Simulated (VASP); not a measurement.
# ZrPS (P4/nmm) in VASP: settings compared

ZrPS is run at these levels: PBE0, PBE; tasks: single point.

All numbers are computed with VASP 6.6.1; they aren't measurements. Logs are shortened: lines on timing, memory, paths and dates and some standing lists are left out, and cuts for length are marked.

### Step 1. The cell of the first run

The structure is tetragonal, space group P4/nmm (No. 129). Conventional cell: a = 3.640 Å, b = 3.640 Å, c = 8.274 Å, α = 90.00°, β = 90.00°, γ = 90.00°. P (site symmetry -4m2) has 4 P at 2.57 Å and 4 Zr at 2.89 Å within 3.4 Å. Within 3.7 Å of S (site symmetry 4mm) lie 5 Zr at 2.72 to 2.90 Å and 8 S at 3.27 to 3.64 Å and 4 P at 3.62 Å. Within 3.7 Å of Zr (site symmetry 4mm) lie 5 S at 2.72 to 2.90 Å and 4 P at 2.89 Å and 4 Zr at 3.64 Å.

### Step 2. Single point, PBE0

The input, POSCAR:

```
ZrPS
1.0
    3.6395530000      0.0000000000      0.0000000000
    0.0000000000      3.6395530000      0.0000000000
    0.0000000000      0.0000000000      8.2735760000
P S Zr
2 2 2
Direct
    0.0000000000      0.0000000000      0.0000000000
    0.5000000000      0.5000000000      0.0000000000
    0.0000000000      0.5000000000      0.6220000000
    0.5000000000      0.0000000000      0.3780000000
    0.0000000000      0.5000000000      0.2710000000
    0.5000000000      0.0000000000      0.7290000000
```

The input, INCAR.step1:

```
PREC = Accurate
ENCUT = 400
EDIFF = 1E-5
ISMEAR = 1
SIGMA = 0.059
LREAL = False
LASPH = True
NELM = 120
ALGO = Normal
ISIF = 2
LWAVE = True
LCHARG = False
NBANDS = 32
GGA = PE
GGA_COMPAT = False
```

The input, INCAR.step2:

```
PREC = Accurate
ENCUT = 400
EDIFF = 1E-6
ISMEAR = 1
SIGMA = 0.059
LREAL = False
LASPH = True
NELM = 120
ALGO = Normal
ISIF = 2
LWAVE = False
LCHARG = False
GGA = PE
LHFCALC = True
AEXX = 0.25
PRECFOCK = Normal
NBANDS = 32
ISTART = 1
GGA_COMPAT = False
```

The input, KPOINTS:

```
Automatic mesh
0
Gamma
  3 3 1
```

Potentials or basis: VASP PAW PBE potentials, release 64 (P, S, Zr_sv).

The run is started by

```sh
> cat potpaw_PBE.64/P/POTCAR potpaw_PBE.64/S/POTCAR potpaw_PBE.64/Zr_sv/POTCAR > POTCAR
> cp INCAR.step1 INCAR
> mpirun -np 1 vasp_std > vasp.out
> cp INCAR.step2 INCAR
> mpirun -np 1 vasp_std > vasp.out
```

OUTCAR:

```text
PREC = Accurate
   ENCUT = 400
   EDIFF = 1E-6
   ISMEAR = 1
   LREAL = False
   LASPH = True
   NELM = 120
   ISIF = 2
   GGA = PE
   LHFCALC = True
   AEXX = 0.25
   PRECFOCK = Normal
   ISTART = 1

 ion  position               nearest neighbor table
   1  0.000  0.000  0.000-   2 2.57   2 2.57   2 2.57   2 2.57   5 2.89   6 2.89   6 2.89   5 2.89

   2  0.500  0.500  0.000-   1 2.57   1 2.57   1 2.57   1 2.57   6 2.89   6 2.89   5 2.89   5 2.89

   3  0.000  0.500  0.622-   6 2.72   6 2.72   6 2.72   6 2.72   5 2.90
   4  0.500  0.000  0.378-   5 2.72   5 2.72   5 2.72   5 2.72   6 2.90
   5  0.000  0.500  0.271-   4 2.72   4 2.72   4 2.72   4 2.72   2 2.89   2 2.89   1 2.89   1 2.89
                             3 2.90
   6  0.500  0.000  0.729-   3 2.72   3 2.72   3 2.72   3 2.72   2 2.89   1 2.89   1 2.89   2 2.89
                             4 2.90

  LATTYP: Found a simple tetragonal cell.
 ALAT       =     3.6395530000
 C/A-ratio  =     2.2732395984

  Lattice vectors:

 A1 = (   3.6395530000,   0.0000000000,   0.0000000000)
 A2 = (   0.0000000000,   3.6395530000,   0.0000000000)
 A3 = (   0.0000000000,   0.0000000000,   8.2735760000)

Analysis of symmetry for initial positions (statically):
=====================================================================
 Subroutine PRICEL returns:
 Original cell was already a primitive cell.

 Routine SETGRP: Setting up the symmetry group for a
 simple tetragonal supercell.

 Subroutine GETGRP returns: Found 16 space group operations
 (whereof  8 operations were pure point group operations)
 out of a pool of 16 trial point group operations.

The static configuration has the point symmetry D_2d.
 The point group associated with its full space group is D_4h.

Analysis of symmetry for dynamics (positions and initial velocities):
=====================================================================
 Subroutine PRICEL returns:
 Original cell was already a primitive cell.

 Routine SETGRP: Setting up the symmetry group for a
 simple tetragonal supercell.

 Subroutine GETGRP returns: Found 16 space group operations
 (whereof  8 operations were pure point group operations)
 out of a pool of 16 trial point group operations.

The dynamic configuration has the point symmetry D_2d.
 The point group associated with its full space group is D_4h.

 Subroutine INISYM returns: Found 16 space group operations
 (whereof  8 operations are pure point group operations),
 and found     1 'primitive' translations

----------------------------------------------------------------------------------------

                                     Primitive cell

  volume of cell :     109.5947

  direct lattice vectors                    reciprocal lattice vectors
     3.639553000  0.000000000  0.000000000     0.274759016  0.000000000  0.000000000
     0.000000000  3.639553000  0.000000000     0.000000000  0.274759016  0.000000000
     0.000000000  0.000000000  8.273576000     0.000000000  0.000000000  0.120866721

  length of vectors
     3.639553000  3.639553000  8.273576000     0.274759016  0.274759016  0.120866721

  position of ions in fractional coordinates (direct lattice)
     0.000000000  0.000000000  0.000000000
     0.500000000  0.500000000  0.000000000
     0.000000000  0.500000000  0.622000000
     0.500000000  0.000000000  0.378000000
     0.000000000  0.500000000  0.271000000
     0.500000000  0.000000000  0.729000000

  ion indices of the primitive-cell ions
   primitive index   ion index
                 1           1
                 2           2
                 3           3
                 4           4
                 5           5
                 6           6

----------------------------------------------------------------------------------------

 KPOINTS: Automatic mesh

Automatic generation of k-mesh.
 Grid dimensions read from file:
 generate k-points for:    3    3    1

 Generating k-lattice:

  Cartesian coordinates                     Fractional coordinates (reciprocal lattice)
     0.091586339  0.000000000  0.000000000     0.333333333  0.000000000  0.000000000
     0.000000000  0.091586339  0.000000000     0.000000000  0.333333333  0.000000000
     0.000000000  0.000000000  0.120866721     0.000000000  0.000000000  1.000000000

  Length of vectors
     0.091586339  0.091586339  0.120866721

  Shift w.r.t. Gamma in fractional coordinates (k-lattice)
     0.000000000  0.000000000  0.000000000

 Subroutine IBZKPT returns following result:
 ===========================================

 Found      3 irreducible k-points:

 Following reciprocal coordinates:
            Coordinates               Weight
  0.000000  0.000000  0.000000      1.000000
  0.333333  0.000000  0.000000      4.000000
  0.333333  0.333333  0.000000      4.000000
   k-points           NKPTS =      3   k-points in BZ     NKDIM =      9   number of bands    NBANDS=     32
   number of dos      NEDOS =    301   number of ions     NIONS =      6
   total plane-waves  NPLWV =  31104
   dimension x,y,z NGX =    24 NGY =   24 NGZ =   54
   dimension x,y,z NGXF=    48 NGYF=   48 NGZF=  108
   ions per type =               2   2   2
   NGX,Y,Z   is equivalent  to a cutoff of  10.96, 10.96, 10.85 a.u.
   NGXF,Y,Z  is equivalent  to a cutoff of  21.93, 21.93, 21.70 a.u.
 SYSTEM =  unknown system
   PREC   = accura    normal or accurate (medium, high low for compatibility)
   ISTART =      1    job   : 0-new  1-cont  2-samecut
   ICHARG =      0    charge: 1-file 2-atom 10-const
   ISPIN  =      1    spin polarized calculation?
   LNONCOLLINEAR =      F non collinear calculations
   LSORBIT =      F    spin-orbit coupling
   LASPH  =      T    aspherical Exc in radial PAW
   ENCUT  =  400.0 eV  29.40 Ry    5.42 a.u.   5.94  5.94 13.49*2*pi/ulx,y,z
   NELM   =    120;   NELMIN=  2; NELMDL=  0     # of ELM steps
   EDIFF  = 0.1E-05   stopping-criterion for ELM
   LREAL  =      F    real-space projection
   EDIFFG = 0.1E-04   stopping-criterion for IOM
   NSW    =      0    number of steps for IOM
   IBRION =     -1    ionic relax: 0-MD 1-quasi-New 2-CG
   NFREE  =      0    steps in history (QN), initial steepest desc. (CG)
   ISIF   =      2    stress and relaxation
   ISYM   =      3    0-nonsym 1-usesym 2-fastsym
   POTIM  = 0.5000    time-step for ionic-motion
   TEBEG  =    0.0;   TEEND  =   0.0 temperature during run
   PSTRESS=    0.0 pullay stress
   NELECT =      46.0000    total number of electrons
   NUPDOWN=      -1.0000    fix difference up-down
   EMIN   =  10.00;   EMAX   =-10.00  energy-range for DOS
   EFERMI =   0.00;   METHOD = LEGACY
   ISMEAR =     1;   SIGMA  =   0.06  broadening in eV -4-tet -1-fermi 0-gaus
   EFERMI_NEDOS =   21; number of points for ismear=-14 and -15
   IALGO  =     38    algorithm
   IMIX   =      1    mixing-type and parameters
     AMIX     =   0.40;   BMIX     =  1.00
     AMIX_MAG =   1.60;   BMIX_MAG =  1.00
  volume/ion in A,a.u.               =      18.27       123.26
  Fermi-wavevector in a.u.,A,eV,Ry     =   1.225738  2.316309 20.441851  1.502434
  Thomas-Fermi vector in A             =   2.360765
   LORBIT       =      0    0 simple, 1 ext, 2 COOP (PROOUT), +10 PAW based schemes
   GGA     = PE    functional components
   LHFCALC =     T    Hartree Fock is set to
   PRECFOCK=normal    Normal, Fast or Accurate (Low or Medium for compatibility)
   ENCUT4O =  -1.0   cutoff for four orbital integrals eV
   NKREDX  =     1    reduce k-point grid by
   NKREDY  =     1    reduce k-point grid by
   NKREDZ  =     1    reduce k-point grid by
   AEXX    =    0.2500 exact exchange contribution
   HFSCREEN=    0.0000 screening length (either q_TF or 0.3 A-1)
   HFSCREENC=   0.0000 screening length for correlation (either q_TF or 0.3 A-1)
   ENCUTFOCK=  -1.0 apply spherical cutoff to Coloumb kernel
   IVDW    =     0    specifies the selected vdW correction
   LEPSILON=     F    determine dielectric tensor
   LRPA    =     F    only Hartree local field effects (RPA)
 non-spin polarized calculation
 Methfessel and Paxton  Order N= 1 SIGMA  =   0.06
  energy-cutoff  :      400.00
  volume of cell :      109.59
 maximum number of plane-waves:      2000
 NGX is ok and might be reduce to    24

 number of electron      46.0000016 magnetization

 Free energy of the ion-electron system (eV)
  ---------------------------------------------------
  ext. energy  EPLUGINS =         0.00000000
  ---------------------------------------------------
  free energy    TOTEN  =       -55.05964828 eV

  energy without entropy =      -55.05423845  energy(sigma->0) =      -55.05784501

 E-fermi :   9.3547     XC(G=0):  -8.6517

 val. band max:        9.3363602872   @ k =   0.3333   0.0000   0.0000
 cond. band min:      10.5013680274   @ k =   0.0000   0.0000   0.0000
 fundamental gap:      1.1650077402
 Fermi energy:         9.3547413229

 k-point     1 :       0.0000    0.0000    0.0000
  band No.  band energies     occupation
      1     -45.3308      2.00000
      2     -45.3298      2.00000
      3     -21.9734      2.00000
      4     -21.9256      2.00000
      5     -21.8702      2.00000
      6     -21.8702      2.00000
[... 24 lines left out ...]
     31      12.9602      0.00000
     32      12.9602      0.00000

 k-point     2 :       0.3333    0.0000    0.0000
  band No.  band energies     occupation
      1     -45.3215      2.00000
      2     -45.3211      2.00000
      3     -22.0364      2.00000
      4     -22.0353      2.00000
      5     -21.9377      2.00000
      6     -21.9161      2.00000
[... 24 lines left out ...]
     31      12.6592      0.00000
     32      13.2579      0.00000

 k-point     3 :       0.3333    0.3333    0.0000
  band No.  band energies     occupation
      1     -45.3125      2.00000
      2     -45.3123      2.00000
      3     -22.0118      2.00000
      4     -22.0057      2.00000
      5     -22.0042      2.00000
      6     -21.9983      2.00000
[... 24 lines left out ...]
     31      13.5122      0.00000
     32      13.6447      0.00000

------------------------ aborting loop because EDIFF is reached ----------------------------------------

  FORCE on cell =-STRESS in cart. coord.  units (eV):
  Direction    XX          YY          ZZ          XY          YZ          ZX
  --------------------------------------------------------------------------------------
  -------------------------------------------------------------------------------------
  Total       -5.0801937     -5.0801937    -15.3631933      0.0000000      0.0000000     -0.0000000
  in kB      -74.2679605    -74.2679605   -224.5963643      0.0000000      0.0000000     -0.0000000
  external PRESSURE =    -124.3774284 kB  Pullay stress =       0.0000000 kB

 VOLUME and BASIS-vectors are now :
 -----------------------------------------------------------------------------
  energy-cutoff  :      400.00
  volume of cell :      109.59
      direct lattice vectors                 reciprocal lattice vectors
     3.639553000  0.000000000  0.000000000     0.274759016  0.000000000  0.000000000
     0.000000000  3.639553000  0.000000000     0.000000000  0.274759016  0.000000000
     0.000000000  0.000000000  8.273576000     0.000000000  0.000000000  0.120866721

 POSITION                                       TOTAL-FORCE (eV/Angst)
 -----------------------------------------------------------------------------------
      0.00000      0.00000      0.00000        -0.000000     -0.000000      0.000000
      1.81978      1.81978      0.00000        -0.000000      0.000000      0.000000
      0.00000      1.81978      5.14616        -0.000000      0.000000     -0.367817
      1.81978      0.00000      3.12741        -0.000000      0.000000      0.367817
      0.00000      1.81978      2.24214         0.000000      0.000000     -2.650063
      1.81978      0.00000      6.03144         0.000000      0.000000      2.650063
 -----------------------------------------------------------------------------------
    total drift:                                0.000001      0.000000     -0.000001

  FREE ENERGIE OF THE ION-ELECTRON SYSTEM (eV)
  ---------------------------------------------------
  free  energy   TOTEN  =       -55.0596482834 eV

  energy  without entropy=      -55.0542384512  energy(sigma->0) =      -55.05784501
```

It took 4 min on 1 thread of Intel Xeon 8481C, shared host; peak memory 0.19 GiB.

What came out:

* Free energy: -55.0596 eV
* Pressure: -12.4 GPa
* Largest force: 2.650 eV/Å
* Band gap on the k mesh: zero (bands 23 and 24 overlap by 1.89 eV)

Forces in eV/Å, atoms in the order of the input:
```
P    0.000  0.000  0.000
P    0.000  0.000  0.000
S    0.000  0.000 -0.368
S    0.000  0.000  0.368
Zr   0.000  0.000 -2.650
Zr   0.000  0.000  2.650
```

Stress tensor (GPa, compression positive):
```
 -7.43   0.00   0.00
  0.00  -7.43   0.00
  0.00   0.00 -22.46
```

Levels at points of the mesh, in eV from the Fermi level:
| k point | band 22 | band 23 | band 24 | band 25 | band 26 | band 27 |
| --- | --- | --- | --- | --- | --- | --- |
| (0.00, 0.00, 0.00) | -3.15 | -2.16 | -0.52 | 1.15 | 1.15 | 1.38 |

Caveat: the k points lie up to 0.76 Å⁻¹ apart, too coarse for converged energies and pressures of a metal; the PAW data sets were made with another functional, which shifts forces and pressure a little.

(Part 1 of 2 ends here.)

The gap in the log of VASP goes by the Fermi energy; the results here count the filled bands.